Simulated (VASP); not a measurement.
# GaP (F-43m) in VASP: single point with PBE

Aim: the single point of GaP with PBE.

All numbers are computed with VASP 6.6.1; they aren't measurements. Logs are shortened: lines on timing, memory, paths and dates and some standing lists are left out, and cuts for length are marked.

### Step 1. The cell of the first run

The structure is cubic, space group F-43m (No. 216). Conventional cell: a = 5.505 Å, b = 5.505 Å, c = 5.505 Å, α = 90.00°, β = 90.00°, γ = 90.00°. Ga (site symmetry -43m) has 4 P at 2.38 Å within 3.1 Å. P (site symmetry -43m) has 4 Ga at 2.38 Å within 3.1 Å.

### Step 2. Single point, PBE

Input file INCAR:

```
PREC = Accurate
ENCUT = 500
EDIFF = 1E-6
ISMEAR = 0
SIGMA = 0.02
LREAL = F
LASPH = T
NELM = 120
ALGO = Normal
ISIF = 2
LWAVE = F
LCHARG = T
GGA = PE
LELF = T
LVHAR = T
NBANDS = 16
GGA_COMPAT = F
```

Input file KPOINTS:

```
regular mesh
0
Gamma
  8 8 8
```

Input file POSCAR:

```
GaP
1.0
    0.0000000000      2.7525584834      2.7525584834
    2.7525584834      0.0000000000      2.7525584834
    2.7525584834      2.7525584834      0.0000000000
Ga P
1 1
Direct
    0.0000000000      0.0000000000      0.0000000000
    0.7500000000      0.7500000000      0.7500000000
```

Potentials or basis: VASP PAW PBE potentials, release 64 (Ga_d, P).

On the command line:

```sh
> cat potpaw_PBE.64/Ga_d/POTCAR potpaw_PBE.64/P/POTCAR > POTCAR
> mpirun -np 1 vasp_std > vasp.out
```

OUTCAR:

```text
PREC = Accurate
   ENCUT = 500
   EDIFF = 1E-6
   ISMEAR = 0
   LREAL = F
   LASPH = T
   NELM = 120
   ISIF = 2
   GGA = PE

 ion  position               nearest neighbor table
   1  0.000  0.000  0.000-   2 2.38   2 2.38   2 2.38   2 2.38
   2  0.750  0.750  0.750-   1 2.38   1 2.38   1 2.38   1 2.38

  LATTYP: Found a face centered cubic cell.
 ALAT       =     5.5051169668

  Lattice vectors:

 A1 = (   0.0000000000,   2.7525584834,   2.7525584834)
 A2 = (   2.7525584834,   0.0000000000,   2.7525584834)
 A3 = (   2.7525584834,   2.7525584834,   0.0000000000)

Analysis of symmetry for initial positions (statically):
=====================================================================
 Subroutine PRICEL returns:
 Original cell was already a primitive cell.

 Routine SETGRP: Setting up the symmetry group for a
 face centered cubic supercell.

 Subroutine GETGRP returns: Found 24 space group operations
 (whereof 24 operations were pure point group operations)
 out of a pool of 48 trial point group operations.

The static configuration has the point symmetry T_d .

Analysis of symmetry for dynamics (positions and initial velocities):
=====================================================================
 Subroutine PRICEL returns:
 Original cell was already a primitive cell.

 Routine SETGRP: Setting up the symmetry group for a
 face centered cubic supercell.

 Subroutine GETGRP returns: Found 24 space group operations
 (whereof 24 operations were pure point group operations)
 out of a pool of 48 trial point group operations.

The dynamic configuration has the point symmetry T_d .

 Subroutine INISYM returns: Found 24 space group operations
 (whereof 24 operations are pure point group operations),
 and found     1 'primitive' translations

----------------------------------------------------------------------------------------

                                     Primitive cell

  volume of cell :      41.7099

  direct lattice vectors                    reciprocal lattice vectors
     0.000000000  2.752558483  2.752558483    -0.181649183  0.181649183  0.181649183
     2.752558483  0.000000000  2.752558483     0.181649183 -0.181649183  0.181649183
     2.752558483  2.752558483  0.000000000     0.181649183  0.181649183 -0.181649183

  length of vectors
[... 74 lines left out ...]
   ISTART =      0    job   : 0-new  1-cont  2-samecut
   ICHARG =      2    charge: 1-file 2-atom 10-const
   ISPIN  =      1    spin polarized calculation?
   LNONCOLLINEAR =      F non collinear calculations
   LSORBIT =      F    spin-orbit coupling
   LASPH  =      T    aspherical Exc in radial PAW
   ENCUT  =  500.0 eV  36.75 Ry    6.06 a.u.   7.10  7.10  7.10*2*pi/ulx,y,z
   NELM   =    120;   NELMIN=  2; NELMDL= -5     # of ELM steps
   EDIFF  = 0.1E-05   stopping-criterion for ELM
   LREAL  =      F    real-space projection
   EDIFFG = 0.1E-04   stopping-criterion for IOM
   NSW    =      0    number of steps for IOM
   IBRION =     -1    ionic relax: 0-MD 1-quasi-New 2-CG
   NFREE  =      0    steps in history (QN), initial steepest desc. (CG)
   ISIF   =      2    stress and relaxation
   ISYM   =      2    0-nonsym 1-usesym 2-fastsym
   POTIM  = 0.5000    time-step for ionic-motion
   TEBEG  =    0.0;   TEEND  =   0.0 temperature during run
   PSTRESS=    0.0 pullay stress
   NELECT =      18.0000    total number of electrons
   NUPDOWN=      -1.0000    fix difference up-down
   EMIN   =  10.00;   EMAX   =-10.00  energy-range for DOS
   EFERMI =   0.00;   METHOD = LEGACY
   ISMEAR =     0;   SIGMA  =   0.02  broadening in eV -4-tet -1-fermi 0-gaus
   EFERMI_NEDOS =   21; number of points for ismear=-14 and -15
   IALGO  =     38    algorithm
   IMIX   =      4    mixing-type and parameters
     AMIX     =   0.40;   BMIX     =  1.00
     AMIX_MAG =   1.60;   BMIX_MAG =  1.00
  volume/ion in A,a.u.               =      20.85       140.74
  Fermi-wavevector in a.u.,A,eV,Ry     =   1.237141  2.337857 20.823951  1.530517
  Thomas-Fermi vector in A             =   2.371720
   LORBIT       =      0    0 simple, 1 ext, 2 COOP (PROOUT), +10 PAW based schemes
   GGA     = PE    functional components
   LHFCALC =     F    Hartree Fock is set to
   AEXX    =    0.0000 exact exchange contribution
   IVDW    =     0    specifies the selected vdW correction
   LEPSILON=     F    determine dielectric tensor
   LRPA    =     F    only Hartree local field effects (RPA)
 non-spin polarized calculation
 Gauss-broadening in eV      SIGMA  =   0.02
  energy-cutoff  :      500.00
  volume of cell :       41.71
 maximum number of plane-waves:      1067
   NGX = 15   NGY = 15   NGZ = 15

 number of electron      18.0000010 magnetization

 Free energy of the ion-electron system (eV)
  ---------------------------------------------------
  ext. energy  EPLUGINS =         0.00000000
  ---------------------------------------------------
  free energy    TOTEN  =        -9.12545984 eV

  energy without entropy =       -9.12545984  energy(sigma->0) =       -9.12545984

 E-fermi :   4.5078     XC(G=0):  -9.6974

 val. band max:        4.3517781765   @ k =   0.0000   0.0000   0.0000
 cond. band min:       5.9316017499   @ k =   0.0000   0.0000   0.0000
 fundamental gap:      1.5798235733
 Fermi energy:         4.5077977655

 k-point     1 :       0.0000    0.0000    0.0000
  band No.  band energies     occupation
      1     -10.1519      2.00000
      2     -10.1519      2.00000
      3     -10.1519      2.00000
      4     -10.0610      2.00000
      5     -10.0610      2.00000
      6      -7.9190      2.00000
[... 433 lines left out ...]
      3     -10.1130      2.00000
      4     -10.0654      2.00000
      5     -10.0544      2.00000
      6      -5.5609      2.00000
[... 8 lines left out ...]
     15      16.2467      0.00000
     16      16.6887      0.00000

 [... further k-points ...]
[... 5 lines left out ...]
  --------------------------------------------------------------------------------------
  -------------------------------------------------------------------------------------
  Total       -0.0099131     -0.0099131     -0.0099131     -0.0000000      0.0000000     -0.0000000
  in kB       -0.3807856     -0.3807856     -0.3807856     -0.0000000      0.0000000     -0.0000000
  external PRESSURE =      -0.3807856 kB  Pullay stress =       0.0000000 kB

 VOLUME and BASIS-vectors are now :
 -----------------------------------------------------------------------------
  energy-cutoff  :      500.00
  volume of cell :       41.71
      direct lattice vectors                 reciprocal lattice vectors
     0.000000000  2.752558483  2.752558483    -0.181649183  0.181649183  0.181649183
     2.752558483  0.000000000  2.752558483     0.181649183 -0.181649183  0.181649183
     2.752558483  2.752558483  0.000000000     0.181649183  0.181649183 -0.181649183

 POSITION                                       TOTAL-FORCE (eV/Angst)
 -----------------------------------------------------------------------------------
      0.00000      0.00000      0.00000         0.000000      0.000000      0.000000
      4.12884      4.12884      4.12884        -0.000000     -0.000000     -0.000000
 -----------------------------------------------------------------------------------
    total drift:                               -0.000001     -0.000001     -0.000001

  FREE ENERGIE OF THE ION-ELECTRON SYSTEM (eV)
  ---------------------------------------------------
  free  energy   TOTEN  =        -9.1254598446 eV

  energy  without entropy=       -9.1254598446  energy(sigma->0) =       -9.12545984
```

OSZICAR:

```text
N       E                     dE             d eps       ncg     rms          rms(c)
DAV:   1     0.786606476242E+02    0.78661E+02   -0.88955E+03   960   0.156E+03
DAV:   2    -0.318703183710E+01   -0.81848E+02   -0.77353E+02  1088   0.306E+02
DAV:   3    -0.928668297692E+01   -0.60997E+01   -0.60790E+01  1152   0.649E+01
DAV:   4    -0.938432256593E+01   -0.97640E-01   -0.97617E-01  1160   0.885E+00
DAV:   5    -0.938636393962E+01   -0.20414E-02   -0.20413E-02  1144   0.115E+00    0.411E+00
DAV:   6    -0.914938994674E+01    0.23697E+00   -0.37638E-01  1456   0.101E+01    0.270E+00
DAV:   7    -0.912456280542E+01    0.24827E-01   -0.89797E-02  1224   0.197E+00    0.109E+00
DAV:   8    -0.912490433168E+01   -0.34153E-03   -0.12981E-02  1080   0.136E+00    0.176E-01
DAV:   9    -0.912530898846E+01   -0.40466E-03   -0.13138E-03  1184   0.505E-01    0.821E-02
DAV:  10    -0.912538601143E+01   -0.77023E-04   -0.11312E-04  1440   0.110E-01    0.414E-02
DAV:  11    -0.912546022004E+01   -0.74209E-04   -0.10252E-04  1112   0.831E-02    0.504E-03
DAV:  12    -0.912545984460E+01    0.37544E-06   -0.28619E-06  1088   0.214E-02
   1 F= -.91254598E+01 E0= -.91254598E+01  d E =-.246097E-30
```

It took 11 s on 1 thread of AMD EPYC 9R45 (Zen 5), shared host; peak memory 0.13 GiB.

Results:

| Property | Result |
| --- | --- |
| Free energy | -9.1255 eV |
| Pressure | 0.0 GPa |
| Band gap on the k mesh | 1.58 eV, direct |

Levels at points of the mesh, in eV from the valence-band top:
| k point | band 7 | band 8 | band 9 | band 10 | band 11 | band 12 |
| --- | --- | --- | --- | --- | --- | --- |
| (0.00, 0.00, 0.00) | 0.00 | 0.00 | 0.00 | 1.58 | 3.90 | 3.90 |
| (0.50, 0.00, 0.00) | -6.46 | -1.07 | -1.07 | 1.58 | 4.73 | 4.73 |
| (0.50, 0.50, 0.00) | -6.61 | -2.58 | -2.58 | 1.72 | 1.85 | 10.37 |
